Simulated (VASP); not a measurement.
# C (P6_3/mmc) in VASP: single point with HSE06

Aim: the single point of C with HSE06.

Program: VASP 6.6.1. These are calculated values, not measurements. Logs are shortened: lines on timing, memory, paths and dates and some standing lists are left out, and cuts for length are marked.

### Step 1. The cell of the first run

Symmetry: P6_3/mmc, No. 194, hexagonal system. Conventional cell: a = 2.417 Å, b = 2.417 Å, c = 4.025 Å, α = 90.00°, β = 90.00°, γ = 120.00°. Within 2.0 Å of C (site symmetry 3m) lie 4 C at 1.49 to 1.50 Å.

### Step 2. Single point, HSE06 (strain -3.4%)

POSCAR reads:

```
C
1.0
    2.4170854502      0.0000000000      0.0000000000
   -1.2085427251      2.0932574030      0.0000000000
    0.0000000000      0.0000000000      4.0254601716
C
4
Direct
    0.3333333333      0.6666666667      0.0006205741
    0.6666666667      0.3333333333      0.5006205741
    0.3333333333      0.6666666667      0.3743794259
    0.6666666667      0.3333333333      0.8743794259
```

INCAR.step1 reads:

```
PREC = Accurate
ENCUT = 520
EDIFF = 1E-5
ISMEAR = 0
SIGMA = 0.01
LREAL = F
LASPH = T
NELM = 100
ALGO = Normal
ISIF = 2
LWAVE = T
LCHARG = F
NBANDS = 16
GGA = PE
```

INCAR.step2 reads:

```
PREC = Accurate
ENCUT = 520
EDIFF = 1E-6
ISMEAR = 0
SIGMA = 0.01
LREAL = F
LASPH = T
NELM = 100
ALGO = Normal
ISIF = 2
LWAVE = F
LCHARG = F
GGA = PE
LHFCALC = T
HFSCREEN = 0.2079
PRECFOCK = Normal
NBANDS = 16
ISTART = 1
```

KPOINTS reads:

```
regular mesh
0
Gamma
  9 9 4
```

Potentials or basis: VASP PAW PBE potentials, release 64 (C).

The run is started by

```bash
$ cat potpaw_PBE.64/C/POTCAR > POTCAR
$ cp INCAR.step1 INCAR
$ mpirun -np 1 vasp_std > vasp.out
$ cp INCAR.step2 INCAR
$ mpirun -np 1 vasp_std > vasp.out
```

OUTCAR:

```text
PREC = Accurate
   ENCUT = 520
   EDIFF = 1E-6
   ISMEAR = 0
   LREAL = F
   LASPH = T
   NELM = 100
   ISIF = 2
   GGA = PE
   LHFCALC = T
   HFSCREEN = 0.2079
   PRECFOCK = Normal
   ISTART = 1

 ion  position               nearest neighbor table
   1  0.333  0.667  0.001-   4 1.49   4 1.49   4 1.49   3 1.50
   2  0.667  0.333  0.501-   3 1.49   3 1.49   3 1.49   4 1.50
   3  0.333  0.667  0.374-   2 1.49   2 1.49   2 1.49   1 1.50
   4  0.667  0.333  0.874-   1 1.49   1 1.49   1 1.49   2 1.50

  LATTYP: Found a hexagonal cell.
 ALAT       =     2.4170854502
 C/A-ratio  =     1.6654190572

  Lattice vectors:

 A1 = (   2.4170854502,   0.0000000000,   0.0000000000)
 A2 = (  -1.2085427251,   2.0932574030,   0.0000000000)
 A3 = (   0.0000000000,   0.0000000000,   4.0254601716)

Analysis of symmetry for initial positions (statically):
=====================================================================
 Subroutine PRICEL returns:
 Original cell was already a primitive cell.

 Routine SETGRP: Setting up the symmetry group for a
 hexagonal supercell.

 Subroutine GETGRP returns: Found 24 space group operations
 (whereof  6 operations were pure point group operations)
 out of a pool of 24 trial point group operations.

The static configuration has the point symmetry C_3v.
 The point group associated with its full space group is D_6h.

Analysis of symmetry for dynamics (positions and initial velocities):
=====================================================================
 Subroutine PRICEL returns:
 Original cell was already a primitive cell.

 Routine SETGRP: Setting up the symmetry group for a
 hexagonal supercell.

 Subroutine GETGRP returns: Found 24 space group operations
 (whereof  6 operations were pure point group operations)
 out of a pool of 24 trial point group operations.

The dynamic configuration has the point symmetry C_3v.
 The point group associated with its full space group is D_6h.

 Subroutine INISYM returns: Found 24 space group operations
 (whereof  6 operations are pure point group operations),
 and found     1 'primitive' translations

----------------------------------------------------------------------------------------

                                     Primitive cell

  volume of cell :      20.3671

  direct lattice vectors                    reciprocal lattice vectors
     2.417085450  0.000000000  0.000000000     0.413721410  0.238862167  0.000000000
    -1.208542725  2.093257403  0.000000000     0.000000000  0.477724335  0.000000000
     0.000000000  0.000000000  4.025460172     0.000000000  0.000000000  0.248418804

  length of vectors
     2.417085450  2.417085450  4.025460172     0.477724335  0.477724335  0.248418804

  position of ions in fractional coordinates (direct lattice)
     0.333333333  0.666666667  0.000620574
     0.666666667  0.333333333  0.500620574
     0.333333333  0.666666667  0.374379426
     0.666666667  0.333333333  0.874379426

  ion indices of the primitive-cell ions
   primitive index   ion index
                 1           1
                 2           2
                 3           3
                 4           4

----------------------------------------------------------------------------------------

 KPOINTS: regular mesh

Automatic generation of k-mesh.
 Grid dimensions read from file:
 generate k-points for:    9    9    4

 Generating k-lattice:

  Cartesian coordinates                     Fractional coordinates (reciprocal lattice)
     0.045969046  0.026540241  0.000000000     0.111111111  0.000000000  0.000000000
     0.000000000  0.053080482  0.000000000     0.000000000  0.111111111  0.000000000
     0.000000000  0.000000000  0.062104701     0.000000000  0.000000000  0.250000000

  Length of vectors
     0.053080482  0.053080482  0.062104701

  Shift w.r.t. Gamma in fractional coordinates (k-lattice)
     0.000000000  0.000000000  0.000000000

 Subroutine IBZKPT returns following result:
 ===========================================

 Found     36 irreducible k-points:

 Following reciprocal coordinates:
            Coordinates               Weight
  0.000000  0.000000  0.000000      1.000000
  0.111111 -0.000000  0.000000      6.000000
  0.222222  0.000000  0.000000      6.000000
  0.333333 -0.000000  0.000000      6.000000
  0.444444  0.000000  0.000000      6.000000
  0.111111  0.111111  0.000000      6.000000
[... 16 lines left out ...]
  0.333333  0.222222  0.250000     24.000000
  0.333333  0.333333  0.250000      4.000000
 [... further k-points ...]
   k-points           NKPTS =     36   k-points in BZ     NKDIM =    324   number of bands    NBANDS=     16
   number of dos      NEDOS =    301   number of ions     NIONS =      4
   total plane-waves  NPLWV =   9720
   dimension x,y,z NGX =    18 NGY =   18 NGZ =   30
   dimension x,y,z NGXF=    36 NGYF=   36 NGZF=   60
   ions per type =               4
   NGX,Y,Z   is equivalent  to a cutoff of  12.38, 12.38, 12.39 a.u.
   NGXF,Y,Z  is equivalent  to a cutoff of  24.76, 24.76, 24.78 a.u.
 SYSTEM =  unknown system
   PREC   = accura    normal or accurate (medium, high low for compatibility)
   ISTART =      1    job   : 0-new  1-cont  2-samecut
   ICHARG =      0    charge: 1-file 2-atom 10-const
   ISPIN  =      1    spin polarized calculation?
   LNONCOLLINEAR =      F non collinear calculations
   LSORBIT =      F    spin-orbit coupling
   LASPH  =      T    aspherical Exc in radial PAW
   ENCUT  =  520.0 eV  38.22 Ry    6.18 a.u.   4.49  4.49  7.48*2*pi/ulx,y,z
   NELM   =    100;   NELMIN=  2; NELMDL=  0     # of ELM steps
   EDIFF  = 0.1E-05   stopping-criterion for ELM
   LREAL  =      F    real-space projection
   EDIFFG = 0.1E-04   stopping-criterion for IOM
   NSW    =      0    number of steps for IOM
   IBRION =     -1    ionic relax: 0-MD 1-quasi-New 2-CG
   NFREE  =      0    steps in history (QN), initial steepest desc. (CG)
   ISIF   =      2    stress and relaxation
   ISYM   =      3    0-nonsym 1-usesym 2-fastsym
   POTIM  = 0.5000    time-step for ionic-motion
   TEBEG  =    0.0;   TEEND  =   0.0 temperature during run
   PSTRESS=    0.0 pullay stress
   NELECT =      16.0000    total number of electrons
   NUPDOWN=      -1.0000    fix difference up-down
   EMIN   =  10.00;   EMAX   =-10.00  energy-range for DOS
   EFERMI =   0.00;   METHOD = LEGACY
   ISMEAR =     0;   SIGMA  =   0.01  broadening in eV -4-tet -1-fermi 0-gaus
   EFERMI_NEDOS =   21; number of points for ismear=-14 and -15
   IALGO  =     38    algorithm
   IMIX   =      1    mixing-type and parameters
     AMIX     =   0.40;   BMIX     =  1.00
     AMIX_MAG =   1.60;   BMIX_MAG =  1.00
  volume/ion in A,a.u.               =       5.09        34.36
  Fermi-wavevector in a.u.,A,eV,Ry     =   1.510560  2.854545 31.045675  2.281793
  Thomas-Fermi vector in A             =   2.620734
   LORBIT       =      0    0 simple, 1 ext, 2 COOP (PROOUT), +10 PAW based schemes
   GGA     = PE    functional components
   LHFCALC =     T    Hartree Fock is set to
   PRECFOCK=normal    Normal, Fast or Accurate (Low or Medium for compatibility)
   ENCUT4O =  -1.0   cutoff for four orbital integrals eV
   NKREDX  =     1    reduce k-point grid by
   NKREDY  =     1    reduce k-point grid by
   NKREDZ  =     1    reduce k-point grid by
   AEXX    =    0.2500 exact exchange contribution
   HFSCREEN=    0.2079 screening length (either q_TF or 0.3 A-1)
   HFSCREENC=   0.2079 screening length for correlation (either q_TF or 0.3 A-1)
   ENCUTFOCK=  -1.0 apply spherical cutoff to Coloumb kernel
   IVDW    =     0    specifies the selected vdW correction
   LEPSILON=     F    determine dielectric tensor
   LRPA    =     F    only Hartree local field effects (RPA)
 non-spin polarized calculation
 Gauss-broadening in eV      SIGMA  =   0.01
  energy-cutoff  :      520.00
  volume of cell :       20.37
 maximum number of plane-waves:       567
 NGX is ok and might be reduce to    18

 number of electron      16.0000000 magnetization

 Free energy of the ion-electron system (eV)
  ---------------------------------------------------
  ext. energy  EPLUGINS =         0.00000000
  ---------------------------------------------------
  free energy    TOTEN  =       -41.68623828 eV

  energy without entropy =      -41.68623828  energy(sigma->0) =      -41.68623828

 E-fermi :  11.2093     XC(G=0): -11.2353

 val. band max:       11.1170545521   @ k =   0.0000   0.0000   0.0000
 cond. band min:      15.0163128299   @ k =   0.3333   0.3333   0.0000
 fundamental gap:      3.8992582779
 Fermi energy:        11.2092811125

 k-point     1 :       0.0000    0.0000    0.0000
  band No.  band energies     occupation
      1     -14.4192      2.00000
      2      -7.7659      2.00000
      3      -5.2783      2.00000
      4       7.3756      2.00000
      5       7.3756      2.00000
      6      10.4479      2.00000
[... 8 lines left out ...]
     15      30.1936      0.00000
     16      31.3434      0.00000

 k-point     2 :       0.1111   -0.0000    0.0000
  band No.  band energies     occupation
      1     -14.0629      2.00000
      2      -7.4458      2.00000
      3      -4.9349      2.00000
      4       5.7044      2.00000
      5       6.6557      2.00000
      6       9.6865      2.00000
[... 8 lines left out ...]
     15      29.6250      0.00000
     16      30.5021      0.00000

 k-point     3 :       0.2222    0.0000    0.0000
  band No.  band energies     occupation
      1     -12.9998      2.00000
      2      -6.4897      2.00000
      3      -3.9455      2.00000
      4       2.1628      2.00000
      5       5.2499      2.00000
      6       6.6490      2.00000
[... 8 lines left out ...]
     15      27.8757      0.00000
     16      31.0189      0.00000
[... 362 lines left out ...]
 k-point    23 :       0.3333    0.2222    0.2500
  band No.  band energies     occupation
      1      -7.5341      2.00000
      2      -4.5687      2.00000
      3      -3.6723      2.00000
      4      -0.8911      2.00000
      5      -0.1921      2.00000
      6       2.7242      2.00000
[... 8 lines left out ...]
     15      29.0271      0.00000
     16      30.9854      0.00000

 k-point    24 :       0.3333    0.3333    0.2500
  band No.  band energies     occupation
      1      -5.5600      2.00000
      2      -5.5600      2.00000
      3      -1.9725      2.00000
      4      -1.9725      2.00000
      5      -1.8404      2.00000
      6       1.4833      2.00000
[... 8 lines left out ...]
     15      30.5576      0.00000
     16      30.5576      0.00000

 [... further k-points ...]

------------------------ aborting loop because EDIFF is reached ----------------------------------------

  FORCE on cell =-STRESS in cart. coord.  units (eV):
  Direction    XX          YY          ZZ          XY          YZ          ZX
  --------------------------------------------------------------------------------------
  -------------------------------------------------------------------------------------
  Total        6.6966127      6.6966127      6.7329666      0.0000000      0.0000000     -0.0000000
  in kB      526.7876606    526.7876606    529.6474296      0.0000000      0.0000000     -0.0000000
  external PRESSURE =     527.7409169 kB  Pullay stress =       0.0000000 kB

 VOLUME and BASIS-vectors are now :
 -----------------------------------------------------------------------------
  energy-cutoff  :      520.00
  volume of cell :       20.37
      direct lattice vectors                 reciprocal lattice vectors
     2.417085450  0.000000000  0.000000000     0.413721410  0.238862167  0.000000000
    -1.208542725  2.093257403  0.000000000     0.000000000  0.477724335  0.000000000
     0.000000000  0.000000000  4.025460172     0.000000000  0.000000000  0.248418804

 POSITION                                       TOTAL-FORCE (eV/Angst)
 -----------------------------------------------------------------------------------
     -0.00000      1.39550      0.00250         0.000000     -0.000000     -0.010529
      1.20854      0.69775      2.01523        -0.000000      0.000000     -0.010529
     -0.00000      1.39550      1.50705         0.000000     -0.000000      0.010529
      1.20854      0.69775      3.51978        -0.000000      0.000000      0.010529
 -----------------------------------------------------------------------------------
    total drift:                                0.000000     -0.000000     -0.000024

  FREE ENERGIE OF THE ION-ELECTRON SYSTEM (eV)
  ---------------------------------------------------
  free  energy   TOTEN  =       -41.6862382801 eV

  energy  without entropy=      -41.6862382801  energy(sigma->0) =      -41.68623828
```

It took 18 min on 1 thread of Intel Xeon 6975P-C (Granite Rapids), shared host; peak memory 0.23 GiB.

What came out:

```yaml
Free_energy: -41.6862 eV
Pressure: 52.8 GPa
Largest_force: 0.011 eV/Å
Band_gap_on_the_k_mesh: 3.90 eV (least direct gap 6.47 eV)
```

Forces in eV/Å, atoms in the order of the input:
```
C    0.000  0.000 -0.011
C    0.000  0.000 -0.011
C    0.000  0.000  0.011
C    0.000  0.000  0.011
```

Levels at points of the mesh, in eV from the valence-band top:
| k point | band 5 | band 6 | band 7 | band 8 | band 9 | band 10 | band 11 | band 12 |
| --- | --- | --- | --- | --- | --- | --- | --- | --- |
| (0.00, 0.00, 0.00) | -3.74 | -0.67 | 0.00 | 0.00 | 6.47 | 6.47 | 7.02 | 11.03 |
| (0.00, 0.00, 0.50) | -2.25 | -2.25 | -2.25 | -2.25 | 9.15 | 9.15 | 9.15 | 9.15 |

Caveat: the cell differs from its parent crystal (strain -3.4%); the cell stands under pressure; the PAW data sets were made with another functional, which shifts forces and pressure a little.
